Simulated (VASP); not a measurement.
**Ti2Cd: single point with LDA**

The system is Ti2Cd.

```
Ti Cd
1.0
    -1.42771    1.42771    6.68756
     1.42771   -1.42771    6.68756
     1.42771    1.42771   -6.68756
Ti Cd
2 1
Cartesian
  0.0000 0.0000 4.3335
  0.0000 0.0000 9.0416
  0.0000 0.0000 0.0000
```

```json
{
 "Program": "VASP 6.6.1",
 "Task": "single point",
 "Functional": "LDA",
 "Potentials or basis": "VASP PAW LDA potentials, release 64 (Ti_sv, Cd)",
 "Cutoff": "520 eV",
 "k mesh": "16 × 16 × 16",
 "Occupations": "fermi-dirac, width 0.08 eV",
 "Spin": "no spin polarisation",
 "Dipole correction": "no",
 "Further INCAR settings": "ALGO = Normal; EDIFF = 1e-07; NBANDS = 25"
}
```

| Property | Result |
| --- | --- |
| Pressure | -6.9 GPa |
| Largest force | 0.231 eV/Å |
| Band gap on the k mesh | zero (bands 18 and 19 overlap by 0.59 eV) |

Forces on the atoms (eV/Å):
```
Ti   0.000  0.000 -0.231
Ti   0.000  0.000  0.231
Cd   0.000  0.000  0.000
```

Stress tensor (GPa, compression positive):
```
-6.97  0.00  0.00
 0.00 -6.97  0.00
 0.00  0.00 -6.77
```

Levels at points of the mesh, in eV from the Fermi level:
```csv
k point,band 15,band 16,band 17,band 18,band 19,band 20,band 21,band 22
"(0.00, 0.00, 0.00)",-3.57,-3.15,-1.43,-0.69,0.00,1.40,1.40,1.91
"(0.50, 0.00, 0.00)",-2.68,-1.61,-1.36,-0.46,0.29,0.34,1.17,1.20
"(0.50, 0.50, 0.00)",-2.05,-1.41,-0.97,-0.04,1.68,1.82,2.12,2.30
"(0.50, 0.50, 0.50)",-5.28,-2.01,-1.41,-0.02,0.18,1.32,1.32,2.01
```

Run time: 21 min on 1 thread of Intel(R) Xeon(R) 6975P-C (Granite Rapids), with other jobs on the host, peak memory 0.65 GiB.

Caveat: the cell stands under tension.
